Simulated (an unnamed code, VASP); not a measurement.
SrAgSe2: VASP beside the unnamed code

INCAR

```
PREC = Accurate
ENCUT = 500
EDIFF = 1E-6
ISMEAR = -1
SIGMA = 0.1
LREAL = False
LASPH = True
NELM = 120
ALGO = Normal
ISIF = 2
LWAVE = False
LCHARG = False
GGA = RP
NBANDS = 43
GGA_COMPAT = False
```

KPOINTS

```
regular mesh
0
Gamma
  3 3 3
```

POSCAR

```
SrAgSe2
1.0
    0.0000000000      6.3508320000      0.0000000000
    6.3508320000      0.0000000000      0.0000000000
    3.1754160000      3.1754160000     -5.7841160000
Ag Sr Se
2 2 4
Direct
    0.0000000000      0.0000000000      0.0000000000
    0.7500000000      0.2500000000      0.5000000000
    0.5000000000      0.5000000000      0.0000000000
    0.2500000000      0.7500000000      0.5000000000
    0.3750000000      0.3950000000      0.7500000000
    0.6050000000      0.1250000000      0.2500000000
    0.8750000000      0.8550000000      0.7500000000
    0.1450000000      0.6250000000      0.2500000000
```

Input for the unnamed code:

```yaml
crystal:
  lattice:
    - [0.0, 6.350832, 0.0]
    - [6.350832, 0.0, 0.0]
    - [3.175416, 3.175416, -5.784116]
  atoms:
    - { symbol: Ag, position: [0.0, 0.0, 0.0] }
    - { symbol: Ag, position: [0.75, 0.25, 0.5] }
    - { symbol: Sr, position: [0.5, 0.5, 0.0] }
    - { symbol: Sr, position: [0.25, 0.75, 0.5] }
    - { symbol: Se, position: [0.375, 0.395, 0.75] }
    - { symbol: Se, position: [0.605, 0.125, 0.25] }
    - { symbol: Se, position: [0.875, 0.855, 0.75] }
    - { symbol: Se, position: [0.145, 0.625, 0.25] }
  symmetry: { tolerance: 0.0003 }
kpoints:
  mp_grid: { grid: [3, 3, 3], shift: [0, 0, 0] }
magnetization:
  spin_polarized: false
scf:
  occupations: { method: fermi_dirac }
hamiltonian:
  pseudopotentials: { kind: paw }
  xc: rpbe
basis:
  ecutwfc: 420
output:
  forces: true
  stress: true
  eigenvalues: true
  write_density: true
  write_potential: true
  elf: true
  volumetric_format: npy
```

Alike in both runs: task single point; functional RPBE; k mesh 3 × 3 × 3; no spin polarisation.

|  | VASP | unnamed code |
| --- | --- | --- |
| version | VASP 6.6.1 | unnamed code |
| potentials or method | VASP PAW PBE potentials, release 64 (Ag, Sr_sv, Se) | PAW plane waves |
| plane-wave cutoff (eV) | 500 | 420 |
| occupations | fermi-dirac, width 0.1 eV | fermi-dirac |
| valence electrons in the cell | 66 | 122 |

```csv
,VASP,unnamed code,unnamed code less VASP
gap on the k mesh at the Fermi level (eV),none,none,-
pressure (GPa),13.1,12.8,-0.26
"traceless stress, the component that is largest in VASP (GPa)",-0.78,-0.76,+0.020
rms of the force components (eV/Å),1.472,1.449,-0.0226
```

VASP's potentials were made for PBE, not for RPBE. Atom by atom the forces differ by 0.023 eV/Å (rms over components). A gap of «none» marks a metal or a gap that the smearing closes. VASP's potentials hold 66 valence electrons a cell and the unnamed code's 122, so a difference there can come from the potentials and not from the codes.

The k mesh is coarse, so the values compare programs but aren't converged.

Run times:

- unnamed code: 16 s of wall time on 1 thread of an Arm Neoverse V1, started by `dft run input.yaml --threads 1 --pin off --max-ram 2560MiB --backend cpu --events-out ev --progress --plain --runs-dir out`.

Each time is that of a single run on a host shared with other jobs, which can slow it. A run may also have computed things that aren't shown. The unnamed code was a development build.
